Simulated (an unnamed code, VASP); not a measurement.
Two plane-wave programs on AlIn2As2P

INCAR

```
  PREC = Accurate
  ENCUT = 600
  EDIFF = 1E-6
  ISMEAR = 0
  SIGMA = 0.1
  LREAL = F
  LASPH = T
  NELM = 60
  ALGO = Normal
  ISIF = 3
  LWAVE = F
  LCHARG = F
  GGA = PE
  IBRION = 2
  NSW = 100
  EDIFFG = -0.01
```

The input KPOINTS:

```
Automatic mesh
0
Gamma
  8 8 4
```

File POSCAR:

```
AlIn2As2P
1.0
    4.7027617258      0.0000000000      0.0000000000
    0.0000000000      4.7027617258      0.0000000000
    0.0000000000      0.0000000000      8.9678385402
Al In P As
1 2 1 2
Direct
    0.0000000000      0.0000000000      0.7629820187
    0.5000000000      0.5000000000      0.2201155528
    0.0000000000      0.0000000000      0.1176553188
    0.0000000000      0.0000000000      0.4981171389
    0.5000000000      0.0000000000      0.4184105355
    0.0000000000      0.5000000000      0.4184105355
```

Input for the unnamed code:

```yaml
crystal:
  lattice:
    - [4.7027617258, 0.0, 0.0]
    - [0.0, 4.7027617258, 0.0]
    - [0.0, 0.0, 8.9678385402]
  atoms:
    - { symbol: Al, position: [0.0, 0.0, 0.7629820187] }
    - { symbol: In, position: [0.5, 0.5, 0.2201155528] }
    - { symbol: In, position: [0.0, 0.0, 0.1176553188] }
    - { symbol: P, position: [0.0, 0.0, 0.4981171389] }
    - { symbol: As, position: [0.5, 0.0, 0.4184105355] }
    - { symbol: As, position: [0.0, 0.5, 0.4184105355] }
basis:
  ecutwfc: 420
kpoints:
  mp_grid: { grid: [8, 8, 4] }
hamiltonian:
  xc: pbe
scf:
  occupations: { method: gaussian, width: 0.1 }
output:
  forces: true
  stress: true
  eigenvalues: true
  write_density: true
  write_potential: true
  elf: true
  volumetric_format: npy
relax:
  adjacent_minimum: "off"
  f_tol: 0.01
  max_steps: 80
  cell: { stress_tol: 0.05 }
```

Alike in both runs: task relaxation of cell and atoms; functional PBE; k mesh 8 × 8 × 4; occupations gaussian, width 0.1 eV; no spin polarisation.

```csv
,VASP,unnamed code
version,VASP 6.6.1,unnamed code
potentials or method,"VASP PAW PBE potentials, release 64 (Al, In_d, P, As)","scalar-relativistic, plane waves, PAW"
plane-wave cutoff (eV),600,420
valence electrons in the cell,44,64
```

```tsv
	VASP	unnamed code	unnamed code less VASP
gap on the k mesh at the Fermi level, each at its own relaxed structure (eV)	none	none	-
relaxed volume (Å³/atom)	31.66	31.59	-0.071
relaxed length of the cell vector where the two differ most in proportion (Å)	9.157	9.136	-0.0204
```

A gap of «none» marks a metal or a gap that the smearing closes. VASP's potentials hold 44 valence electrons a cell and the unnamed code's 64, so a difference there can come from the potentials and not from the codes.

How long it took:

|  | unnamed code | VASP |
| --- | --- | --- |
| wall time | 5.6 min | not given |
| run on | 1 thread | 1 core |
| processor | Intel Xeon Platinum 8259CL (Skylake/Cascade Lake) | AMD EPYC 9R45 (Zen 5) |
| launch command | `dft run input.yaml --threads 1 --pin off --max-ram 2560MiB --backend cpu --events-out ev --progress --plain --runs-dir out` | `mpirun -np 1 vasp_std > vasp.out` |

Each run was timed once on a host shared with other jobs, which can slow it. The unnamed code's time covers its whole relaxation, of 9 steps. The unnamed code was a development build.
